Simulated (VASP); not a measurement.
Input of a VASP 6.6.1 run:

INCAR

```
SYSTEM = LiF
PREC = Accurate
ENCUT = 520
EDIFF = 1E-8
ISMEAR = 0
SIGMA = 0.01
LREAL = .FALSE.
LASPH = .TRUE.
NELM = 100
ALGO = Normal
ISIF = 2
LWAVE = .FALSE.
LCHARG = .FALSE.
METAGGA = R2SCAN
LMIXTAU = .TRUE.
LCALCEPS = .TRUE.
```

The input KPOINTS:

```
Automatic mesh
0
G
  9 9 6
  0 0 0
```

File POSCAR:

```
LiF
1.0
    3.2800799273      0.0000000000      0.0000000000
   -1.6400399637      2.8406325435      0.0000000000
    0.0000000000      0.0000000000      3.9995957589
Li F
2 2
Direct
    0.3333333333      0.6666666667      0.2500000000
    0.6666666667      0.3333333333      0.7500000000
    0.6666666667      0.3333333333      0.2500000000
    0.3333333333      0.6666666667      0.7500000000
```

Potentials or basis: VASP PAW PBE potentials, release 64 (Li_sv, F).

Command:

```console
$ cat potpaw_PBE.64/Li_sv/POTCAR potpaw_PBE.64/F/POTCAR > POTCAR
$ mpirun -np 1 vasp_std > vasp.out
```

(1) Estimate the electronic dielectric tensor (diagonal).

(2) Predict the Born charges (mean of the diagonal).

(3) Predict the band gap on the k mesh.

## Answers

(1) 1.85, 1.85, 1.87.

(2) Li +1.01; F -1.01 e.

(3) 8.64 eV.

Timing: the VASP run behind this (4 atoms in its input) took 24 min on one MPI rank of Intel Xeon 8259CL. The host was shared, so the time is rough.
